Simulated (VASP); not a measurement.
A run of VASP 6.6.1 is set up as follows.

Contents of POSCAR:

```
RbZnBr3
1.0
    5.1414777703      0.0000000000      0.0000000000
    0.0000000000      5.1414777703      0.0000000000
    0.0000000000      0.0000000000      5.1414777703
Rb Zn Br
1 1 3
Direct
    0.0000000000      0.0000000000      0.0000000000
    0.5000000000      0.5000000000      0.5000000000
    0.5000000000      0.5000000000      0.0000000000
    0.5000000000      0.0000000000      0.5000000000
    0.0000000000      0.5000000000      0.5000000000
```

File INCAR.step1:

```
SYSTEM = RbZnBr3
ALGO = Normal ; EDIFF = 1E-5
ENCUT = 550 ; GGA = PE
GGA_COMPAT = .FALSE. ; ISMEAR = 0
LASPH = .TRUE. ; LCHARG = .FALSE.
LREAL = .FALSE. ; LWAVE = .TRUE.
NBANDS = 29 ; NELM = 120
PREC = Accurate ; SIGMA = 0.01
```

Contents of INCAR.step2:

```
SYSTEM = RbZnBr3
ALGO = Normal ; EDIFF = 1E-6
ENCUT = 550 ; GGA_COMPAT = .FALSE.
ISIF = 2 ; ISMEAR = 0
ISTART = 1 ; LASPH = .TRUE.
LCHARG = .TRUE. ; LELF = .TRUE.
LMIXTAU = .TRUE. ; LREAL = .FALSE.
LVHAR = .TRUE. ; LWAVE = .FALSE.
METAGGA = R2SCAN ; NBANDS = 29
NELM = 120 ; PREC = Accurate
SIGMA = 0.01
```

The input KPOINTS:

```
k-points
0
G
  4 4 4
  0 0 0
```

Potentials or basis: VASP PAW PBE potentials, release 64 (Rb_sv, Zn, Br).

Launch:

```console
$ cat potpaw_PBE.64/Rb_sv/POTCAR potpaw_PBE.64/Zn/POTCAR potpaw_PBE.64/Br/POTCAR > POTCAR
$ cp INCAR.step1 INCAR
$ mpirun -np 1 vasp_std > vasp.out
$ cp INCAR.step2 INCAR
$ mpirun -np 1 vasp_std > vasp.out
```

Q: Predict the pressure.

A: 2.5 GPa.

Q: What does it give for the band gap on the k mesh?

A: 0.91 eV (least direct gap 1.42 eV).

Caveat: the PAW data sets were made with another functional, which shifts forces and pressure a little. A k mesh can miss the band edges.

The r2SCAN single point behind this (5 atoms in its input) took 2.8 min on one MPI rank of Intel Xeon (Emerald Rapids). The host was shared, so the time is rough.
